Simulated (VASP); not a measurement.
The system is Co.

```xyz
2
Lattice="2.4911 0.0000 0.0000 -1.2456 2.1574 0.0000 0.0000 0.0000 4.0356" Properties=species:S:1:pos:R:3 pbc="T T T"
Co    0.0000    1.4382    1.0089
Co    1.2456    0.7191    3.0267
```

| Property | Result |
| --- | --- |
| Program | VASP 6.6.1 |
| Task | relaxation of cell and atoms |
| Functional | PBE |
| Potentials or basis | VASP PAW PBE potentials, release 64 (Co) |
| Cutoff | 600 eV |
| k mesh | 17 × 17 × 10 |
| Occupations | fermi-dirac, width 0.05 eV |
| Spin | no spin polarisation |

At the start: pressure -11.5 GPa; volume 10.84 Å³/atom.

**Question.** Where does the relaxation end?

**Answer.** Over 9 steps the energy falls by 20.9 meV/atom and the volume is 10.30 Å³/atom (-5.1 %); space group P6_3/mmc (No. 194, to 0.1 Å) before and after.

Step by step:
```tsv
step	energy change (eV)	largest force (eV/Å)	pressure (GPa)	volume (Å³)
1	0.0000	0.0000	-11.49	21.69
2	0.0258	0.0000	18.40	19.34
3	-0.0416	0.0000	-0.12	20.60
4	-0.0417	0.0000	0.14	20.58
5	-0.0417	0.0000	0.12	20.58
6	-0.0417	0.0000	0.12	20.58
7	-0.0417	0.0000	0.10	20.58
8	-0.0417	0.0000	-0.11	20.60
9	-0.0417	0.0000	0.03	20.59
```

Final structure:
```xyz
2
Lattice="2.4521 0.0000 0.0000 -1.2260 2.1236 0.0000 0.0000 0.0000 3.9543" Properties=species:S:1:pos:R:3 pbc="T T T"
Co    0.0000    1.4157    0.9886
Co    1.2260    0.7079    2.9657
```

Caveat: the run has no spin polarisation.

Cost: the PBE cell relaxation behind this (2 atoms in its input) took 2.4 min (wall time) on one MPI rank of Intel Xeon Platinum 8375C (Ice Lake). Launch command: `mpirun -np 1 vasp_std > vasp.out`. The host was shared with other jobs, which can slow a run.
